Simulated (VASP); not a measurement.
# AlAs (F-43m) in VASP: further runs

AlAs is run at these levels: PBE; tasks: single point.

Everything below comes from runs of VASP 6.6.1. Logs are shortened: lines on timing, memory, paths and dates and some standing lists are left out, and cuts for length are marked.

### Step 1. The cell of the first run

Symmetry: F-43m, No. 216, cubic system. The conventional cell has a = 5.823 Å, b = 5.823 Å, c = 5.823 Å, α = 90.00°, β = 90.00°, γ = 90.00°. Al (site symmetry -43m) has 4 As at 2.52 Å within 3.3 Å. As (site symmetry -43m) has 4 Al at 2.52 Å within 3.3 Å.

### Step 2. Single point, PBE (the cell strained)

Input file INCAR:

```
PREC = Accurate ; ENCUT = 500
EDIFF = 1E-6 ; ISMEAR = 0
SIGMA = 0.05 ; LREAL = F
LASPH = T ; NELM = 120
ALGO = Normal ; ISIF = 2
LWAVE = F ; LCHARG = T
GGA = PE ; LELF = T
LVHAR = T ; NBANDS = 11
GGA_COMPAT = F
```

Input file KPOINTS:

```
regular mesh
0
Gamma
  8 8 8
```

Input file POSCAR:

```
AlAs
1.0
    0.0000000000      2.9115075758      2.9115075758
    2.9115075758      0.0000000000      2.9115075758
    2.9115075758      2.9115075758      0.0000000000
Al As
1 1
Direct
    0.0000000000      0.0000000000      0.0000000000
    0.7500000000      0.7500000000      0.7500000000
```

Potentials or basis: VASP PAW PBE potentials, release 64 (Al, As).

Command:

```sh
cat potpaw_PBE.64/Al/POTCAR potpaw_PBE.64/As/POTCAR > POTCAR
mpirun -np 1 vasp_std > vasp.out
```

OUTCAR:

```text
PREC = Accurate
   ENCUT = 500
   EDIFF = 1E-6
   ISMEAR = 0
   LREAL = F
   LASPH = T
   NELM = 120
   ISIF = 2
   GGA = PE

 ion  position               nearest neighbor table
   1  0.000  0.000  0.000-   2 2.52   2 2.52   2 2.52   2 2.52
   2  0.750  0.750  0.750-   1 2.52   1 2.52   1 2.52   1 2.52

  LATTYP: Found a face centered cubic cell.
 ALAT       =     5.8230151516

  Lattice vectors:

 A1 = (   0.0000000000,   2.9115075758,   2.9115075758)
 A2 = (   2.9115075758,   0.0000000000,   2.9115075758)
 A3 = (   2.9115075758,   2.9115075758,   0.0000000000)

Analysis of symmetry for initial positions (statically):
=====================================================================
 Subroutine PRICEL returns:
 Original cell was already a primitive cell.

 Routine SETGRP: Setting up the symmetry group for a
 face centered cubic supercell.

 Subroutine GETGRP returns: Found 24 space group operations
 (whereof 24 operations were pure point group operations)
 out of a pool of 48 trial point group operations.

The static configuration has the point symmetry T_d .

Analysis of symmetry for dynamics (positions and initial velocities):
=====================================================================
 Subroutine PRICEL returns:
 Original cell was already a primitive cell.

 Routine SETGRP: Setting up the symmetry group for a
 face centered cubic supercell.

 Subroutine GETGRP returns: Found 24 space group operations
 (whereof 24 operations were pure point group operations)
 out of a pool of 48 trial point group operations.

The dynamic configuration has the point symmetry T_d .

 Subroutine INISYM returns: Found 24 space group operations
 (whereof 24 operations are pure point group operations),
 and found     1 'primitive' translations

----------------------------------------------------------------------------------------

                                     Primitive cell

  volume of cell :      49.3610

  direct lattice vectors                    reciprocal lattice vectors
     0.000000000  2.911507576  2.911507576    -0.171732337  0.171732337  0.171732337
     2.911507576  0.000000000  2.911507576     0.171732337 -0.171732337  0.171732337
     2.911507576  2.911507576  0.000000000     0.171732337  0.171732337 -0.171732337

  length of vectors
     4.117493501  4.117493501  4.117493501     0.297449133  0.297449133  0.297449133

  position of ions in fractional coordinates (direct lattice)
     0.000000000  0.000000000  0.000000000
     0.750000000  0.750000000  0.750000000

  ion indices of the primitive-cell ions
   primitive index   ion index
                 1           1
                 2           2

----------------------------------------------------------------------------------------

 KPOINTS: regular mesh

Automatic generation of k-mesh.
 Grid dimensions read from file:
 generate k-points for:    8    8    8

 Generating k-lattice:

  Cartesian coordinates                     Fractional coordinates (reciprocal lattice)
    -0.021466542  0.021466542  0.021466542     0.125000000  0.000000000  0.000000000
     0.021466542 -0.021466542  0.021466542     0.000000000  0.125000000  0.000000000
     0.021466542  0.021466542 -0.021466542     0.000000000  0.000000000  0.125000000

  Length of vectors
     0.037181142  0.037181142  0.037181142

  Shift w.r.t. Gamma in fractional coordinates (k-lattice)
     0.000000000  0.000000000  0.000000000

 Subroutine IBZKPT returns following result:
 ===========================================

 Found     29 irreducible k-points:

 Following reciprocal coordinates:
            Coordinates               Weight
  0.000000  0.000000  0.000000      1.000000
  0.125000  0.000000  0.000000      8.000000
  0.250000  0.000000  0.000000      8.000000
  0.375000  0.000000  0.000000      8.000000
  0.500000  0.000000  0.000000      4.000000
  0.125000  0.125000  0.000000      6.000000
[... 16 lines left out ...]
  0.500000  0.250000  0.125000     48.000000
 -0.375000  0.250000  0.125000     24.000000
 [... further k-points ...]
   k-points           NKPTS =     29   k-points in BZ     NKDIM =     29   number of bands    NBANDS=     11
   number of dos      NEDOS =    301   number of ions     NIONS =      2
   total plane-waves  NPLWV =  27000
   dimension x,y,z NGX =    30 NGY =   30 NGZ =   30
   dimension x,y,z NGXF=    60 NGYF=   60 NGZF=   60
   ions per type =               1   1
   NGX,Y,Z   is equivalent  to a cutoff of  12.11, 12.11, 12.11 a.u.
   NGXF,Y,Z  is equivalent  to a cutoff of  24.23, 24.23, 24.23 a.u.
 SYSTEM =  unknown system
   PREC   = accura    normal or accurate (medium, high low for compatibility)
   ISTART =      0    job   : 0-new  1-cont  2-samecut
   ICHARG =      2    charge: 1-file 2-atom 10-const
   ISPIN  =      1    spin polarized calculation?
   LNONCOLLINEAR =      F non collinear calculations
   LSORBIT =      F    spin-orbit coupling
   LASPH  =      T    aspherical Exc in radial PAW
   ENCUT  =  500.0 eV  36.75 Ry    6.06 a.u.   7.51  7.51  7.51*2*pi/ulx,y,z
   NELM   =    120;   NELMIN=  2; NELMDL= -5     # of ELM steps
   EDIFF  = 0.1E-05   stopping-criterion for ELM
   LREAL  =      F    real-space projection
   EDIFFG = 0.1E-04   stopping-criterion for IOM
   NSW    =      0    number of steps for IOM
   IBRION =     -1    ionic relax: 0-MD 1-quasi-New 2-CG
   NFREE  =      0    steps in history (QN), initial steepest desc. (CG)
   ISIF   =      2    stress and relaxation
   ISYM   =      2    0-nonsym 1-usesym 2-fastsym
   POTIM  = 0.5000    time-step for ionic-motion
   TEBEG  =    0.0;   TEEND  =   0.0 temperature during run
   PSTRESS=    0.0 pullay stress
   NELECT =       8.0000    total number of electrons
   NUPDOWN=      -1.0000    fix difference up-down
   EMIN   =  10.00;   EMAX   =-10.00  energy-range for DOS
   EFERMI =   0.00;   METHOD = LEGACY
   ISMEAR =     0;   SIGMA  =   0.05  broadening in eV -4-tet -1-fermi 0-gaus
   EFERMI_NEDOS =   21; number of points for ismear=-14 and -15
   IALGO  =     38    algorithm
   IMIX   =      4    mixing-type and parameters
     AMIX     =   0.40;   BMIX     =  1.00
     AMIX_MAG =   1.60;   BMIX_MAG =  1.00
  volume/ion in A,a.u.               =      24.68       166.55
  Fermi-wavevector in a.u.,A,eV,Ry     =   0.892573  1.686718 10.839570  0.796686
  Thomas-Fermi vector in A             =   2.014539
   LORBIT       =      0    0 simple, 1 ext, 2 COOP (PROOUT), +10 PAW based schemes
   GGA     = PE    functional components
   LHFCALC =     F    Hartree Fock is set to
   AEXX    =    0.0000 exact exchange contribution
   IVDW    =     0    specifies the selected vdW correction
   LEPSILON=     F    determine dielectric tensor
   LRPA    =     F    only Hartree local field effects (RPA)
 non-spin polarized calculation
 Gauss-broadening in eV      SIGMA  =   0.05
  energy-cutoff  :      500.00
  volume of cell :       49.36
 maximum number of plane-waves:      1283
   NGX = 15   NGY = 15   NGZ = 15

 number of electron       8.0000001 magnetization

 Free energy of the ion-electron system (eV)
  ---------------------------------------------------
  ext. energy  EPLUGINS =         0.00000000
  ---------------------------------------------------
  free energy    TOTEN  =        -9.36715355 eV

  energy without entropy =       -9.36715355  energy(sigma->0) =       -9.36715355

 E-fermi :   3.4294     XC(G=0):  -8.7153

 val. band max:        3.1973528667   @ k =   0.0000   0.0000   0.0000
 cond. band min:       4.6021159745   @ k =   0.0000   0.0000   0.0000
 fundamental gap:      1.4047631078
 Fermi energy:         3.4294476269

 k-point     1 :       0.0000    0.0000    0.0000
  band No.  band energies     occupation
      1      -8.2160      2.00000
      2       3.1974      2.00000
      3       3.1974      2.00000
      4       3.1974      2.00000
      5       4.6021      0.00000
      6       7.3408      0.00000
      7       7.3408      0.00000
      8       7.3408      0.00000
      9      11.6273      0.00000
     10      12.0431      0.00000
     11      12.0431      0.00000

 k-point     2 :       0.1250    0.0000    0.0000
  band No.  band energies     occupation
      1      -8.0795      2.00000
      2       1.7674      2.00000
      3       3.0495      2.00000
      4       3.0495      2.00000
      5       5.4783      0.00000
      6       7.6012      0.00000
      7       7.6012      0.00000
      8       7.6376      0.00000
      9      11.4885      0.00000
     10      11.4885      0.00000
     11      12.3407      0.00000

 k-point     3 :       0.2500    0.0000    0.0000
  band No.  band energies     occupation
      1      -7.7044      2.00000
      2      -0.0485      2.00000
      3       2.7549      2.00000
      4       2.7550      2.00000
      5       5.4560      0.00000
      6       7.9487      0.00000
      7       7.9487      0.00000
      8       9.1659      0.00000
      9      11.3696      0.00000
     10      11.3696      0.00000
     11      12.3404      0.00000

 k-point     4 :       0.3750    0.0000    0.0000
  band No.  band energies     occupation
      1      -7.2297      2.00000
      2      -1.4527      2.00000
      3       2.5177      2.00000
      4       2.5177      2.00000
      5       5.1524      0.00000
      6       7.8988      0.00000
      7       7.8988      0.00000
      8      10.6005      0.00000
      9      12.4282      0.00000
     10      12.5363      0.00000
     11      12.5363      0.00000

 k-point     5 :       0.5000    0.0000    0.0000
  band No.  band energies     occupation
      1      -6.9836      2.00000
      2      -2.0168      2.00000
      3       2.4310      2.00000
      4       2.4310      2.00000
      5       5.0311      0.00000
      6       7.8091      0.00000
      7       7.8091      0.00000
      8      10.7751      0.00000
      9      13.7163      0.00000
     10      14.3592      0.00000
     11      14.3592      0.00000
[... 211 lines left out ...]
 k-point    21 :       0.5000    0.5000    0.0000
  band No.  band energies     occupation
      1      -6.5111      2.00000
      2      -1.9533      2.00000
      3       1.2074      2.00000
      4       1.2074      2.00000
      5       4.7683      0.00000
      6       5.4750      0.00000
      7      12.8771      0.00000
      8      12.8771      0.00000
      9      14.0826      0.00000
     10      15.2928      0.00000
     11      15.2928      0.00000

 k-point    22 :       0.3750    0.2500    0.1250
  band No.  band energies     occupation
      1      -7.3928      2.00000
      2      -0.4455      2.00000
      3       1.4190      2.00000
      4       2.2988      2.00000
      5       6.6908      0.00000
      6       7.0501      0.00000
      7       8.4286      0.00000
      8       9.4104      0.00000
      9      11.0453      0.00000
     10      13.2524      0.00000
     11      14.6327      0.00000

 k-point    23 :       0.5000    0.2500    0.1250
  band No.  band energies     occupation
      1      -6.9696      2.00000
      2      -1.3512      2.00000
      3       0.8675      2.00000
      4       1.9571      2.00000
      5       6.6811      0.00000
      6       7.4831      0.00000
      7       8.7518      0.00000
      8       9.7853      0.00000
      9      12.1249      0.00000
     10      13.3219      0.00000
     11      14.9304      0.00000

 k-point    24 :      -0.3750    0.2500    0.1250
  band No.  band energies     occupation
      1      -6.7569      2.00000
      2      -1.7675      2.00000
      3       0.7169      2.00000
      4       1.7939      2.00000
      5       6.6353      0.00000
      6       7.3690      0.00000
      7       9.5392      0.00000
      8      10.4991      0.00000
      9      11.2310      0.00000
     10      13.8475      0.00000
     11      14.9926      0.00000

 [... further k-points ...]

------------------------ aborting loop because EDIFF is reached ----------------------------------------

  FORCE on cell =-STRESS in cart. coord.  units (eV):
  Direction    XX          YY          ZZ          XY          YZ          ZX
  --------------------------------------------------------------------------------------
  -------------------------------------------------------------------------------------
  Total       -0.8772620     -0.8772620     -0.8772620      0.0000000      0.0000000      0.0000000
  in kB      -28.4745012    -28.4745012    -28.4745012      0.0000000      0.0000000      0.0000000
  external PRESSURE =     -28.4745012 kB  Pullay stress =       0.0000000 kB

 VOLUME and BASIS-vectors are now :
 -----------------------------------------------------------------------------
  energy-cutoff  :      500.00
  volume of cell :       49.36
      direct lattice vectors                 reciprocal lattice vectors
     0.000000000  2.911507576  2.911507576    -0.171732337  0.171732337  0.171732337
     2.911507576  0.000000000  2.911507576     0.171732337 -0.171732337  0.171732337
     2.911507576  2.911507576  0.000000000     0.171732337  0.171732337 -0.171732337

 POSITION                                       TOTAL-FORCE (eV/Angst)
 -----------------------------------------------------------------------------------
      0.00000      0.00000      0.00000        -0.000000     -0.000000     -0.000000
      4.36726      4.36726      4.36726         0.000000      0.000000      0.000000
 -----------------------------------------------------------------------------------
    total drift:                               -0.000000     -0.000000     -0.000000

  FREE ENERGIE OF THE ION-ELECTRON SYSTEM (eV)
  ---------------------------------------------------
  free  energy   TOTEN  =        -9.3671535472 eV

  energy  without entropy=       -9.3671535472  energy(sigma->0) =       -9.36715355
```

Run time: 8.8 s. Hardware: 1 thread of Intel Xeon 6975P-C (Granite Rapids), shared host; peak memory 0.16 GiB.

Results:

* Free energy: -9.3672 eV
* Pressure: -2.8 GPa
* Band gap on the k mesh: 1.40 eV

Caveat: the cell differs from its parent crystal (the cell strained). A k mesh can miss the band edges.

### Step 3. Single point, PBE

Input file INCAR:

```
SYSTEM = AlAs
PREC = Accurate
ENCUT = 500
EDIFF = 1E-6
ISMEAR = 0
SIGMA = 0.05
LREAL = .FALSE.
LASPH = .TRUE.
NELM = 120
ALGO = Normal
ISIF = 2
LWAVE = .FALSE.
LCHARG = .TRUE.
GGA = PE
LELF = .TRUE.
LVHAR = .TRUE.
NBANDS = 11
GGA_COMPAT = .FALSE.
```

Input file KPOINTS:

```
regular mesh
0
G
  8 8 8
  0 0 0
```

POSCAR is that of step 2.

Potentials or basis: VASP PAW PBE potentials, release 64 (Al, As).

Command:

```sh
cat potpaw_PBE.64/Al/POTCAR potpaw_PBE.64/As/POTCAR > POTCAR
mpirun -np 1 vasp_std > vasp.out
```

It took 9.7 s on 1 thread of Intel Xeon 6975P-C (Granite Rapids), shared host; peak memory 0.16 GiB.

The run converged. Its results:

| Quantity | Value |
| --- | --- |
| Free energy | -9.3672 eV |
| Pressure | -2.8 GPa |
| Band gap on the k mesh | 1.40 eV |

Levels at points of the mesh, in eV from the valence-band top:
```
           k point  band 2  band 3  band 4  band 5  band 6  band 7
(0.00, 0.00, 0.00)    0.00    0.00    0.00    1.40    4.14    4.14
(0.50, 0.00, 0.00)   -5.21   -0.77   -0.77    1.83    4.61    4.61
(0.50, 0.50, 0.00)   -5.15   -1.99   -1.99    1.57    2.28    9.68
```
